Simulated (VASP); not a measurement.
Runs of VASP 6.6.1 on Cu. The structure is that of space group P6_3/mmc (No. 194), or close to it. The cells are those of the table. This isn't the form of Cu at room conditions, which is fcc.

```tsv
cell	further INCAR settings	gap on the mesh (eV)	pressure (GPa)
a = 2.737, b = 2.737, c = 4.113 Å, angles 90.0, 90.0, 120.0°, 2 atoms	ALGO = Fast; EDIFF = 1e-06; NBANDS = 18	none	-16.6
a = 2.635, b = 2.635, c = 4.277 Å, angles 90.0, 90.0, 120.0°, 2 atoms	ALGO = Fast; EDIFF = 1e-07; NBANDS = 18	none	(b)
a = 2.635, b = 2.635, c = 3.948 Å, angles 90.0, 90.0, 120.0°, 2 atoms	ALGO = Fast; EDIFF = 1e-06; NBANDS = 18	none	(a)
a = 2.635, b = 2.635, c = 4.113 Å, angles 90.0, 90.0, 120.0°, 2 atoms	ALGO = Fast; EDIFF = 1e-06; NBANDS = 18	none	-11.0
a = 2.737, b = 2.737, c = 3.784 Å, angles 90.0, 90.0, 120.0°, 2 atoms	ALGO = Fast; EDIFF = 1e-07; NBANDS = 18	none	-6.7
```

Alike in all rows: task single point; level PBEsol; potentials or basis VASP PAW PBE potentials, release 64 (Cu); no spin polarisation; k mesh 24 × 24 × 12; cutoff (eV) 520; smearing gaussian 0.15 eV.

Problem. Estimate the missing entries.

Solution. (a) -5.4; (b) -14.8.

Caveats: the PAW data sets were made with another functional, which shifts forces and pressure a little; the stress differs along the axes, from -19 to -12 GPa (at least some runs); the cell stands under tension (at least some runs); the stress differs along the axes, from -10 to 3 GPa (at least some runs); the stress differs along the axes, from -13 to -7 GPa (at least some runs); the stress differs along the axes, from -13 to 6 GPa (at least some runs).

A gap of «none» marks levels without a gap at the run's occupations.

Time and hardware: 5 timed runs behind this (PBEsol single point; inputs of 2 atoms) took 4.7 to 6.9 min of wall time each (median 5.6 min), on one MPI rank of Intel Xeon 8259CL. Launch command: `mpirun -np 1 vasp_std > vasp.out`. The hosts were shared with other jobs.
